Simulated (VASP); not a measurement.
Ta: single point with LDA

Ta:

```
Ta
1.0
    10.02779    0.00000    0.00000
     0.00000   10.02779    0.00000
     0.00000    0.00000    5.25572
Ta
30
Direct
  0.50000 0.00000 0.25009
  0.00000 0.50000 0.74991
  0.76126 0.06693 0.25011
  0.06693 0.23874 0.74989
  0.23874 0.93307 0.25011
  0.93307 0.76126 0.74989
  0.26126 0.43307 0.74989
  0.56693 0.26126 0.25011
  0.73874 0.56693 0.74989
  0.43307 0.73874 0.25011
  0.03511 0.12909 0.24988
  0.12909 0.96489 0.75012
  0.96489 0.87091 0.24988
  0.87091 0.03511 0.75012
  0.53511 0.37091 0.75012
  0.62909 0.53511 0.24988
  0.46489 0.62909 0.75012
  0.37091 0.46489 0.24988
  0.10508 0.39492 0.24986
  0.39492 0.89492 0.75014
  0.89492 0.60508 0.24986
  0.60508 0.10508 0.75014
  0.81856 0.31856 0.00090
  0.31856 0.18144 0.99910
  0.18144 0.68144 0.00090
  0.68144 0.81856 0.99910
  0.81855 0.31855 0.49906
  0.31855 0.18145 0.50094
  0.18145 0.68145 0.49906
  0.68145 0.81855 0.50094
```

```
Program                : VASP 6.6.1
Task                   : single point
Functional             : LDA
Potentials or basis    : VASP PAW LDA potentials, release 64 (Ta_pv)
Cutoff                 : 520 eV
k mesh                 : 3 × 3 × 6
Occupations            : gaussian, width 0.2 eV
Spin                   : no spin polarisation
Dipole correction      : no
Further INCAR settings : LREAL = Auto; ALGO = Normal; EDIFF = 1e-06; NBANDS = 186
```

```yaml
Pressure: 0.8 GPa
Largest_force: 0.016 eV/Å
Band_gap_on_the_k_mesh: zero (bands 165 and 166 overlap by 0.17 eV)
```

Forces on the atoms (eV/Å):
```
Ta   0.000  0.000  0.000
Ta   0.000  0.000  0.000
Ta   0.013 -0.001  0.000
Ta  -0.001 -0.013  0.000
Ta  -0.013  0.001  0.000
Ta   0.001  0.013  0.000
Ta   0.013  0.001  0.000
Ta  -0.001  0.013  0.000
Ta  -0.013 -0.001  0.000
Ta   0.001 -0.013  0.000
Ta   0.006  0.014  0.001
Ta   0.014 -0.006 -0.001
Ta  -0.006 -0.014  0.001
Ta  -0.014  0.006 -0.001
Ta   0.006 -0.014 -0.001
Ta   0.014  0.006  0.001
Ta  -0.006  0.014 -0.001
Ta  -0.014 -0.006  0.001
Ta  -0.005  0.005  0.000
Ta   0.005  0.005  0.000
Ta   0.005 -0.005  0.000
Ta  -0.005 -0.005  0.000
Ta  -0.004 -0.004  0.002
Ta  -0.004  0.004 -0.002
Ta   0.004  0.004  0.002
Ta   0.004 -0.004 -0.002
Ta  -0.004 -0.004 -0.001
Ta  -0.004  0.004  0.001
Ta   0.004  0.004 -0.001
Ta   0.004 -0.004  0.001
```

Levels at points of the mesh, in eV from the Fermi level:
| k point | band 163 | band 164 | band 165 | band 166 | band 167 | band 168 |
| --- | --- | --- | --- | --- | --- | --- |
| (0.00, 0.00, 0.00) | 0.04 | 0.05 | 0.05 | 0.07 | 0.09 | 0.18 |
| (0.00, 0.00, 0.50) | -0.17 | -0.17 | 0.06 | 0.06 | 0.11 | 0.11 |

Wall time 7.6 min on 1 × NVIDIA H100 80GB with 1 thread of AMD EPYC 7R13 Processor (Zen 3), with other jobs on the host, peak memory 1.9 GiB.

Caveat: spin-orbit coupling is left out, which moves the levels of the heavy elements.
